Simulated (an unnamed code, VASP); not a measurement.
**BaTiO3: VASP beside the unnamed code**

```
Ba Ti O
1.0
     3.98333    0.00000    0.00000
     0.00000    2.86260    2.87534
     0.00000   -2.86260    2.87534
Ba Ti O
1 1 3
Direct
  0.00000 0.00341 0.00341
  0.50000 0.50341 0.50341
  0.50000 0.00341 0.50341
  0.50000 0.50341 0.00341
  0.00000 0.50341 0.50341
```

Alike in both runs: task relaxation of cell and atoms; functional PBE; k mesh 8 × 8 × 8; occupations gaussian, width 0.02 eV; no spin polarisation.

|  | VASP | unnamed code |
| --- | --- | --- |
| version | VASP 6.6.1 | unnamed code |
| potentials or method | VASP PAW PBE potentials, release 64 (Ba_sv, Ti_sv, O) | scalar-relativistic, plane waves, PAW |
| plane-wave cutoff (eV) | 600 | 420 |
| valence electrons in the cell | 40 | 40 |

|  | VASP | unnamed code | unnamed code less VASP |
| --- | --- | --- | --- |
| gap on the k mesh at the Fermi level, each at its own relaxed structure (eV) | 1.70 | 1.78 | +0.082 |
| relaxed volume (Å³/atom) | 13.11 | 12.99 | -0.122 |
| relaxed length of the cell vector where the two differ most in proportion (Å) | 4.032 | 4.019 | -0.0125 |

Spin-orbit coupling is off throughout.

Time and hardware:

|  | VASP | unnamed code |
| --- | --- | --- |
| wall time | not given | 30 s |
| run on | 1 core | 4 threads |
| processor | virtual AMD Turin | AMD EPYC 7R43 (Zen 3) |
| launch command | `mpirun -np 1 vasp_std > vasp.out` | `dft run input.yaml --threads 4 --pin off --max-ram 8192MiB --backend cpu --events-out ev --progress --plain --runs-dir out` |

Each run was timed once on a shared host, so it is rough. The unnamed code's time covers its whole relaxation, of 7 steps. The unnamed code was a development build.
